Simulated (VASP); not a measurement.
# GaCo (Pm-3m) in VASP: a series of runs

Runs on GaCo. Level: PBEsol. Tasks: single point, relaxation of cell and atoms.

All numbers are computed with VASP 6.6.1; they aren't measurements. Logs are shortened: lines on timing, memory, paths and dates and some standing lists are left out, and cuts for length are marked.

**1. The cell of the first run**

Symmetry: Pm-3m, No. 221, cubic system. The conventional cell has a = 2.839 Å, b = 2.839 Å, c = 2.839 Å, α = 90.00°, β = 90.00°, γ = 90.00°. Within 3.2 Å of Ga (site symmetry m-3m) lie 8 Co at 2.46 Å and 6 Ga at 2.84 Å. Co (site symmetry m-3m) has 8 Ga at 2.46 Å and 6 Co at 2.84 Å within 3.2 Å.

**2. Single point, PBEsol**

INCAR

```
ALGO = Normal ; EDIFF = 1E-6
ENCUT = 600 ; GGA = PS
GGA_COMPAT = False ; ISIF = 2
ISMEAR = 0 ; LASPH = True
LCHARG = False ; LREAL = False
LWAVE = False ; NBANDS = 18
NELM = 120 ; PREC = Accurate
SIGMA = 0.1
```

KPOINTS

```
k-points
0
Gamma
  8 8 8
```

POSCAR

```
GaCo
1.0
   -2.8391832819      0.0000000000      0.0000000000
    0.0000000000     -2.8391832819      0.0000000000
    0.0000000000      0.0000000000      2.8391832819
Ga Co
1 1
Direct
    0.0000000000      0.0000000000      0.0000000000
    0.5000000000      0.5000000000      0.5000000000
```

Potentials or basis: VASP PAW PBE potentials, release 64 (Ga_d, Co).

Run with:

```
$ cat potpaw_PBE.64/Ga_d/POTCAR potpaw_PBE.64/Co/POTCAR > POTCAR
$ mpirun -np 1 vasp_std > vasp.out
```

OUTCAR:

```text
EDIFF = 1E-6
   ENCUT = 600
   GGA = PS
   ISIF = 2
   ISMEAR = 0
   LASPH = True
   LREAL = False
   NELM = 120
   PREC = Accurate

 ion  position               nearest neighbor table
   1  0.000  0.000  0.000-   2 2.46   2 2.46   2 2.46   2 2.46   2 2.46   2 2.46   2 2.46   2 2.46

   2  0.500  0.500  0.500-   1 2.46   1 2.46   1 2.46   1 2.46   1 2.46   1 2.46   1 2.46   1 2.46

  LATTYP: Found a simple cubic cell.
 ALAT       =     2.8391832819

  Lattice vectors:

 A1 = (  -2.8391832819,   0.0000000000,   0.0000000000)
 A2 = (   0.0000000000,  -2.8391832819,   0.0000000000)
 A3 = (   0.0000000000,   0.0000000000,   2.8391832819)

Analysis of symmetry for initial positions (statically):
=====================================================================
 Subroutine PRICEL returns:
 Original cell was already a primitive cell.

 Routine SETGRP: Setting up the symmetry group for a
 simple cubic supercell.

 Subroutine GETGRP returns: Found 48 space group operations
 (whereof 48 operations were pure point group operations)
 out of a pool of 48 trial point group operations.

The static configuration has the point symmetry O_h .

Analysis of symmetry for dynamics (positions and initial velocities):
=====================================================================
 Subroutine PRICEL returns:
 Original cell was already a primitive cell.

 Routine SETGRP: Setting up the symmetry group for a
 simple cubic supercell.

 Subroutine GETGRP returns: Found 48 space group operations
 (whereof 48 operations were pure point group operations)
 out of a pool of 48 trial point group operations.

The dynamic configuration has the point symmetry O_h .

 Subroutine INISYM returns: Found 48 space group operations
 (whereof 48 operations are pure point group operations),
 and found     1 'primitive' translations

----------------------------------------------------------------------------------------

                                     Primitive cell

  volume of cell :      22.8865

  direct lattice vectors                    reciprocal lattice vectors
    -2.839183282  0.000000000  0.000000000    -0.352213965  0.000000000  0.000000000
     0.000000000 -2.839183282  0.000000000     0.000000000 -0.352213965  0.000000000
     0.000000000  0.000000000  2.839183282     0.000000000  0.000000000  0.352213965

  length of vectors
     2.839183282  2.839183282  2.839183282     0.352213965  0.352213965  0.352213965

  position of ions in fractional coordinates (direct lattice)
     0.000000000  0.000000000  0.000000000
     0.500000000  0.500000000  0.500000000

  ion indices of the primitive-cell ions
   primitive index   ion index
                 1           1
                 2           2

----------------------------------------------------------------------------------------

 KPOINTS: k-points

Automatic generation of k-mesh.
 Grid dimensions read from file:
 generate k-points for:    8    8    8

 Generating k-lattice:

  Cartesian coordinates                     Fractional coordinates (reciprocal lattice)
    -0.044026746  0.000000000  0.000000000     0.125000000  0.000000000  0.000000000
     0.000000000 -0.044026746  0.000000000     0.000000000  0.125000000  0.000000000
     0.000000000  0.000000000  0.044026746     0.000000000  0.000000000  0.125000000

  Length of vectors
     0.044026746  0.044026746  0.044026746

  Shift w.r.t. Gamma in fractional coordinates (k-lattice)
     0.000000000  0.000000000  0.000000000

 Subroutine IBZKPT returns following result:
 ===========================================

 Found     35 irreducible k-points:

 Following reciprocal coordinates:
            Coordinates               Weight
  0.000000  0.000000  0.000000      1.000000
  0.125000  0.000000  0.000000      6.000000
  0.250000  0.000000  0.000000      6.000000
  0.375000  0.000000  0.000000      6.000000
  0.500000  0.000000  0.000000      3.000000
  0.125000  0.125000  0.000000     12.000000
[... 16 lines left out ...]
  0.375000  0.375000  0.125000     24.000000
  0.500000  0.375000  0.125000     24.000000
 [... further k-points ...]
   k-points           NKPTS =     35   k-points in BZ     NKDIM =     35   number of bands    NBANDS=     18
   number of dos      NEDOS =    301   number of ions     NIONS =      2
   total plane-waves  NPLWV =  13824
   dimension x,y,z NGX =    24 NGY =   24 NGZ =   24
   dimension x,y,z NGXF=    48 NGYF=   48 NGZF=   48
   ions per type =               1   1
   NGX,Y,Z   is equivalent  to a cutoff of  14.05, 14.05, 14.05 a.u.
   NGXF,Y,Z  is equivalent  to a cutoff of  28.11, 28.11, 28.11 a.u.
 SYSTEM =  unknown system
   PREC   = accura    normal or accurate (medium, high low for compatibility)
   ISTART =      0    job   : 0-new  1-cont  2-samecut
   ICHARG =      2    charge: 1-file 2-atom 10-const
   ISPIN  =      1    spin polarized calculation?
   LNONCOLLINEAR =      F non collinear calculations
   LSORBIT =      F    spin-orbit coupling
   LASPH  =      T    aspherical Exc in radial PAW
   ENCUT  =  600.0 eV  44.10 Ry    6.64 a.u.   5.67  5.67  5.67*2*pi/ulx,y,z
   NELM   =    120;   NELMIN=  2; NELMDL= -5     # of ELM steps
   EDIFF  = 0.1E-05   stopping-criterion for ELM
   LREAL  =      F    real-space projection
   EDIFFG = 0.1E-04   stopping-criterion for IOM
   NSW    =      0    number of steps for IOM
   IBRION =     -1    ionic relax: 0-MD 1-quasi-New 2-CG
   NFREE  =      0    steps in history (QN), initial steepest desc. (CG)
   ISIF   =      2    stress and relaxation
   ISYM   =      2    0-nonsym 1-usesym 2-fastsym
   POTIM  = 0.5000    time-step for ionic-motion
   TEBEG  =    0.0;   TEEND  =   0.0 temperature during run
   PSTRESS=    0.0 pullay stress
   NELECT =      22.0000    total number of electrons
   NUPDOWN=      -1.0000    fix difference up-down
   EMIN   =  10.00;   EMAX   =-10.00  energy-range for DOS
   EFERMI =   0.00;   METHOD = LEGACY
   ISMEAR =     0;   SIGMA  =   0.10  broadening in eV -4-tet -1-fermi 0-gaus
   EFERMI_NEDOS =   21; number of points for ismear=-14 and -15
   IALGO  =     38    algorithm
   IMIX   =      4    mixing-type and parameters
     AMIX     =   0.40;   BMIX     =  1.00
     AMIX_MAG =   1.60;   BMIX_MAG =  1.00
  volume/ion in A,a.u.               =      11.44        77.22
  Fermi-wavevector in a.u.,A,eV,Ry     =   1.615681  3.053194 35.516991  2.610425
  Thomas-Fermi vector in A             =   2.710390
   LORBIT       =      0    0 simple, 1 ext, 2 COOP (PROOUT), +10 PAW based schemes
   GGA     = PS    functional components
   LHFCALC =     F    Hartree Fock is set to
   AEXX    =    0.0000 exact exchange contribution
   IVDW    =     0    specifies the selected vdW correction
   LEPSILON=     F    determine dielectric tensor
   LRPA    =     F    only Hartree local field effects (RPA)
 non-spin polarized calculation
 Gauss-broadening in eV      SIGMA  =   0.10
  energy-cutoff  :      600.00
  volume of cell :       22.89
 maximum number of plane-waves:       784
 NGX is ok and might be reduce to    24

 number of electron      21.9999997 magnetization

 Free energy of the ion-electron system (eV)
  ---------------------------------------------------
  ext. energy  EPLUGINS =         0.00000000
  ---------------------------------------------------
  free energy    TOTEN  =       -11.77412352 eV

  energy without entropy =      -11.76609521  energy(sigma->0) =      -11.77010936

 E-fermi :  10.2181     XC(G=0): -13.5891

 val. band max:       10.1937173463   @ k =   0.5000   0.3750   0.1250
 cond. band min:      10.2362577651   @ k =   0.5000   0.2500   0.0000
 fundamental gap:      0.0425404188
 Fermi energy:        10.2181057087

 k-point     1 :       0.0000    0.0000    0.0000
  band No.  band energies     occupation
      1      -5.0124      2.00000
      2      -5.0124      2.00000
      3      -4.6214      2.00000
      4      -4.6214      2.00000
      5      -4.6214      2.00000
      6      -2.2720      2.00000
[... 10 lines left out ...]
     17      23.3746      0.00000
     18      33.3690      0.00000

 k-point     2 :       0.1250    0.0000    0.0000
  band No.  band energies     occupation
      1      -5.0029      2.00000
      2      -4.9683      2.00000
      3      -4.6376      2.00000
      4      -4.6376      2.00000
      5      -4.6175      2.00000
      6      -1.9669      2.00000
[... 10 lines left out ...]
     17      25.1128      0.00000
     18      31.3773      0.00000

 k-point     3 :       0.2500    0.0000    0.0000
  band No.  band energies     occupation
      1      -4.9798      2.00000
      2      -4.8673      2.00000
      3      -4.6765      2.00000
      4      -4.6765      2.00000
      5      -4.6081      2.00000
      6      -1.0514      2.00000
[... 10 lines left out ...]
     17      28.5283      0.00000
     18      28.5294      0.00000

 k-point     4 :       0.3750    0.0000    0.0000
  band No.  band energies     occupation
      1      -4.9567      2.00000
      2      -4.7726      2.00000
      3      -4.7151      2.00000
      4      -4.7151      2.00000
      5      -4.5988      2.00000
      6       0.4414      2.00000
[... 10 lines left out ...]
     17      25.2966      0.00000
     18      25.2966      0.00000

 k-point     5 :       0.5000    0.0000    0.0000
  band No.  band energies     occupation
      1      -4.9471      2.00000
      2      -4.7347      2.00000
      3      -4.7309      2.00000
      4      -4.7309      2.00000
      5      -4.5949      2.00000
      6       2.0339      2.00000
[... 10 lines left out ...]
     17      23.1394      0.00000
     18      24.3438      0.00000

 k-point     6 :       0.1250    0.1250    0.0000
  band No.  band energies     occupation
      1      -4.9780      2.00000
      2      -4.9388      2.00000
      3      -4.6588      2.00000
      4      -4.6398      2.00000
      5      -4.6296      2.00000
      6      -1.6633      2.00000
[... 10 lines left out ...]
     17      25.8549      0.00000
     18      28.3810      0.00000

 k-point     7 :       0.2500    0.1250    0.0000
  band No.  band energies     occupation
      1      -4.9513      2.00000
      2      -4.8397      2.00000
      3      -4.7077      2.00000
      4      -4.6771      2.00000
      5      -4.6268      2.00000
      6      -0.7575      2.00000
[... 10 lines left out ...]
     17      25.3488      0.00000
     18      28.7542      0.00000

 k-point     8 :       0.3750    0.1250    0.0000
  band No.  band energies     occupation
      1      -4.9292      2.00000
      2      -4.7547      2.00000
      3      -4.7422      2.00000
      4      -4.7172      2.00000
      5      -4.6207      2.00000
      6       0.7084      2.00000
[... 10 lines left out ...]
     17      25.5681      0.00000
     18      26.1160      0.00000
[... 229 lines left out ...]
     17      26.3138      0.00000
     18      27.0772      0.00000

 k-point    20 :       0.2500    0.2500    0.1250
  band No.  band energies     occupation
      1      -4.8596      2.00000
      2      -4.7753      2.00000
      3      -4.7472      2.00000
      4      -4.7032      2.00000
      5      -4.6964      2.00000
      6       0.3777      2.00000
[... 10 lines left out ...]
     17      25.6724      0.00000
     18      26.1155      0.00000

 k-point    21 :       0.3750    0.2500    0.1250
  band No.  band energies     occupation
      1      -4.8461      2.00000
      2      -4.8316      2.00000
      3      -4.7507      2.00000
      4      -4.6996      2.00000
      5      -4.6398      2.00000
      6       1.7135      2.00000
[... 10 lines left out ...]
     17      25.9230      0.00000
     18      27.3808      0.00000

 k-point    22 :       0.5000    0.2500    0.1250
  band No.  band energies     occupation
      1      -4.8692      2.00000
      2      -4.8270      2.00000
      3      -4.7705      2.00000
      4      -4.6983      2.00000
      5      -4.5974      2.00000
      6       2.8923      2.00000
[... 10 lines left out ...]
     17      26.0420      0.00000
     18      29.0239      0.00000

 k-point    23 :       0.3750    0.3750    0.1250
  band No.  band energies     occupation
      1      -4.9219      2.00000
      2      -4.8065      2.00000
      3      -4.7553      2.00000
      4      -4.7489      2.00000
      5      -4.5361      2.00000
      6       2.8325      2.00000
[... 10 lines left out ...]
     17      23.9204      0.00000
     18      27.4070      0.00000

 k-point    24 :       0.5000    0.3750    0.1250
  band No.  band energies     occupation
      1      -4.9536      2.00000
      2      -4.7985      2.00000
      3      -4.7740      2.00000
      4      -4.7527      2.00000
      5      -4.4903      2.00000
      6       3.6574      2.00000
[... 10 lines left out ...]
     17      24.3316      0.00000
     18      27.4985      0.00000

 [... further k-points ...]

------------------------ aborting loop because EDIFF is reached ----------------------------------------

  FORCE on cell =-STRESS in cart. coord.  units (eV):
  Direction    XX          YY          ZZ          XY          YZ          ZX
  --------------------------------------------------------------------------------------
  -------------------------------------------------------------------------------------
  Total        0.0487850      0.0487850      0.0487850     -0.0000000     -0.0000000      0.0000000
  in kB        3.4152036      3.4152036      3.4152036     -0.0000000     -0.0000000      0.0000000
  external PRESSURE =       3.4152036 kB  Pullay stress =       0.0000000 kB

 VOLUME and BASIS-vectors are now :
 -----------------------------------------------------------------------------
  energy-cutoff  :      600.00
  volume of cell :       22.89
      direct lattice vectors                 reciprocal lattice vectors
    -2.839183282  0.000000000  0.000000000    -0.352213965  0.000000000  0.000000000
     0.000000000 -2.839183282  0.000000000     0.000000000 -0.352213965  0.000000000
     0.000000000  0.000000000  2.839183282     0.000000000  0.000000000  0.352213965

 POSITION                                       TOTAL-FORCE (eV/Angst)
 -----------------------------------------------------------------------------------
      0.00000      0.00000      0.00000         0.000000      0.000000      0.000000
     -1.41959     -1.41959      1.41959         0.000000      0.000000      0.000000
 -----------------------------------------------------------------------------------
    total drift:                               -0.000000     -0.000000     -0.000000

  FREE ENERGIE OF THE ION-ELECTRON SYSTEM (eV)
  ---------------------------------------------------
  free  energy   TOTEN  =       -11.7741235165 eV

  energy  without entropy=      -11.7660952110  energy(sigma->0) =      -11.77010936
```

Run time: 15 s. Hardware: 1 thread of Intel Xeon (Emerald Rapids), shared host; peak memory 0.15 GiB.

What came out:

| Quantity | Value |
| --- | --- |
| Free energy | -11.7741 eV |
| Pressure | 0.3 GPa |
| Band gap on the k mesh | zero (bands 11 and 12 overlap by 1.62 eV) |

Caveat: the PAW data sets were made with another functional, which shifts forces and pressure a little; the run has no spin polarisation. Spin polarisation is off, so any magnetic state and its effect on volume and gap are missing.

**3. Relaxation of cell and atoms, PBEsol**

This run uses another cell than the first one, of 11.98 Å³/atom.

INCAR

```
SYSTEM = GaCo
PREC = Accurate
ENCUT = 600
EDIFF = 1E-7
ISMEAR = 0
SIGMA = 0.1
LREAL = .False.
LASPH = .True.
NELM = 120
ALGO = Normal
ISIF = 3
LWAVE = .False.
LCHARG = .False.
GGA = PS
IBRION = 2
NSW = 100
EDIFFG = -0.05
GGA_COMPAT = .False.
NELMIN = 4
```

KPOINTS

```
Automatic mesh
0
Gamma
  8 8 8
  0 0 0
```

POSCAR

```
GaCo
1.0
   -2.8831000000      0.0000000000      0.0000000000
    0.0000000000     -2.8831000000      0.0000000000
    0.0000000000      0.0000000000      2.8831000000
Ga Co
1 1
Direct
    0.0000000000      0.0000000000      0.0000000000
    0.5000000000      0.5000000000      0.5000000000
```

Potentials or basis: VASP PAW PBE potentials, release 64 (Ga_d, Co).

Run with:

```
$ cat potpaw_PBE.64/Ga_d/POTCAR potpaw_PBE.64/Co/POTCAR > POTCAR
$ mpirun -np 1 vasp_std > vasp.out
```

It took 21 s on 1 thread of Intel Xeon (Emerald Rapids), shared host; peak memory 0.16 GiB.

It converged, with:

| Property | Result |
| --- | --- |
| Free energy | -11.7748 eV |
| Relaxed volume | 11.47 Å³/atom |
| Relaxed cell | a = 2.841 Å, b = 2.841 Å, c = 2.841 Å, α = 90.00°, β = 90.00°, γ = 90.00° |
| Space group after relaxing (to 0.1 Å) | Pm-3m (No. 221) |
| Energy gained by relaxing | 13.5 meV/atom |
| Ionic steps | 3 |
| Pressure after relaxing | -0.1 GPa |
| Band gap on the k mesh | zero (bands 11 and 12 overlap by 1.61 eV) |

The path:
```
step  energy change (eV)  largest force (eV/Å)  pressure (GPa)  volume (Å³)
   1              0.0000                0.0000           -8.00        23.97
   2              0.0013                0.0000            9.69        21.95
   3             -0.0271                0.0000           -0.05        22.93
```

Final structure:
```xyz
2
Lattice="-2.8411 0.0000 0.0000 0.0000 -2.8411 0.0000 0.0000 0.0000 2.8411" Properties=species:S:1:pos:R:3 pbc="T T T"
Ga    0.0000    0.0000    0.0000
Co   -1.4206   -1.4206    1.4206
```

Levels at points of the mesh, in eV from the Fermi level:
```
           k point  band 8  band 9  band 10  band 11  band 12  band 13  band 14  band 15
(0.00, 0.00, 0.00)   -2.74   -0.79    -0.79    -0.79     5.27     5.27     5.27    11.29
(0.50, 0.00, 0.00)   -2.51   -1.87    -1.87    -0.79     0.08    10.95    10.95    11.78
(0.50, 0.50, 0.00)   -3.32   -2.63    -1.31    -1.31    -0.29     2.43     3.29    11.86
(0.50, 0.50, 0.50)   -4.34   -0.25    -0.25     0.83     3.87     3.87     3.87     4.93
```

Caveat: the PAW data sets were made with another functional, which shifts forces and pressure a little; the run has no spin polarisation.

The gap in the log of VASP goes by the Fermi energy; the results here count the filled bands.